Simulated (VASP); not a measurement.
Set up this calculation in VASP 6.6.1, as the native input.

| Quantity | Value |
| --- | --- |
| Task | single point |
| Functional | r2SCAN |
| Potentials or basis | VASP PAW PBE potentials, release 64 (B, P) |
| Cutoff | 550 eV |
| k mesh | 4 × 4 × 4 |
| Occupations | gaussian, width 0.01 eV |
| Spin | no spin polarisation |
| Dipole correction | no |
| Further INCAR settings | ALGO = Normal; EDIFF = 1e-06; NBANDS = 11 |

Crystal: BP.

```
B P
1.0
     0.00000    2.26832    2.26832
     2.26832    0.00000    2.26832
     2.26832    2.26832    0.00000
B P
1 1
Direct
  0.00000 0.00000 0.00000
  0.25000 0.25000 0.25000
```

These files were run (other wordings do the same):

POSCAR

```
BP
1.0
    0.0000000000      2.2683156689      2.2683156689
    2.2683156689      0.0000000000      2.2683156689
    2.2683156689      2.2683156689      0.0000000000
B P
1 1
Direct
    0.0000000000      0.0000000000      0.0000000000
    0.2500000000      0.2500000000      0.2500000000
```

INCAR.step1

```
SYSTEM = BP
PREC = Accurate
ENCUT = 550
ISMEAR = 0
SIGMA = 0.01
LREAL = .FALSE.
LASPH = .TRUE.
NELM = 120
NBANDS = 11
GGA = PE
ALGO = Normal
EDIFF = 1E-5
LWAVE = .TRUE.
LCHARG = .FALSE.
GGA_COMPAT = .FALSE.
```

INCAR.step2

```
SYSTEM = BP
PREC = Accurate
ENCUT = 550
EDIFF = 1E-6
ISMEAR = 0
SIGMA = 0.01
LREAL = .FALSE.
LASPH = .TRUE.
NELM = 120
ALGO = Normal
ISIF = 2
LWAVE = .FALSE.
LCHARG = .TRUE.
METAGGA = R2SCAN
LMIXTAU = .TRUE.
LELF = .TRUE.
LVHAR = .TRUE.
NBANDS = 11
ISTART = 1
GGA_COMPAT = .FALSE.
```

KPOINTS

```
regular mesh
0
G
  4 4 4
  0 0 0
```

Potentials or basis: VASP PAW PBE potentials, release 64 (B, P).

The run is started by

```console
$ cat potpaw_PBE.64/B/POTCAR potpaw_PBE.64/P/POTCAR > POTCAR
$ cp INCAR.step1 INCAR
$ mpirun -np 1 vasp_std > vasp.out
$ cp INCAR.step2 INCAR
$ mpirun -np 1 vasp_std > vasp.out
```

Results of the run:

The pressure is 0.6 GPa. The band gap on the k mesh is 1.52 eV, indirect (least direct gap 3.63 eV).

Caveat: the k points lie up to 0.60 Å⁻¹ apart; the PAW data sets were made with another functional, which shifts forces and pressure a little.

It took 25 s on 1 thread of Intel(R) Xeon(R) Platinum 8259CL CPU @ 2.50GHz (Skylake/Cascade Lake) (shared host), peak memory 0.15 GiB.
